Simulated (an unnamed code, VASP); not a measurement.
# BaCaS2: VASP beside the unnamed code

```
Ca S Ba
1.0
     4.33376    0.00000    0.00000
     0.00000    4.33376    0.00000
     0.00000    0.00000    6.11864
Ca S Ba
1 2 1
Direct
  0.00000 0.00000 0.00000
  0.00000 0.00000 0.50000
  0.50000 0.50000 0.00000
  0.50000 0.50000 0.50000
```

Alike in both runs: task single point; functional PBE; k mesh 6 × 6 × 4; no spin polarisation.

|  | VASP | unnamed code |
| --- | --- | --- |
| version | VASP 6.6.1 | unnamed code |
| potentials or method | VASP PAW PBE potentials, release 64 (Ca_sv, S, Ba_sv) | plane waves, PAW |
| plane-wave cutoff (eV) | 520 | 420 |
| occupations | gaussian, width 0.01 eV | fixed |
| valence electrons in the cell | 32 | 32 |

The unnamed code gave:

* gap on the k mesh at the Fermi level (eV): 2.22
* pressure (GPa): 0.2

Q: Estimate VASP's values.

A: gap on the k mesh at the Fermi level (eV): 2.14; pressure (GPa): 0.7.

Neither program's run includes spin-orbit coupling.

Time and hardware:

|  | VASP | unnamed code |
| --- | --- | --- |
| wall time | not given | 2.6 s |
| run on | 1 core | 2 threads |
| processor | Intel Xeon 8259CL | Arm Neoverse V2 |
| launch command | `mpirun -np 1 vasp_std > vasp.out` | `dft run input.yaml --threads 2 --pin off --max-ram 2764MiB --backend cpu --events-out ev --progress --plain --runs-dir out` |

Each time is that of a single run on a host shared with other jobs, which can slow it. A time includes anything else that the run computed. The unnamed code was a development build. These times show the scale of the cost.
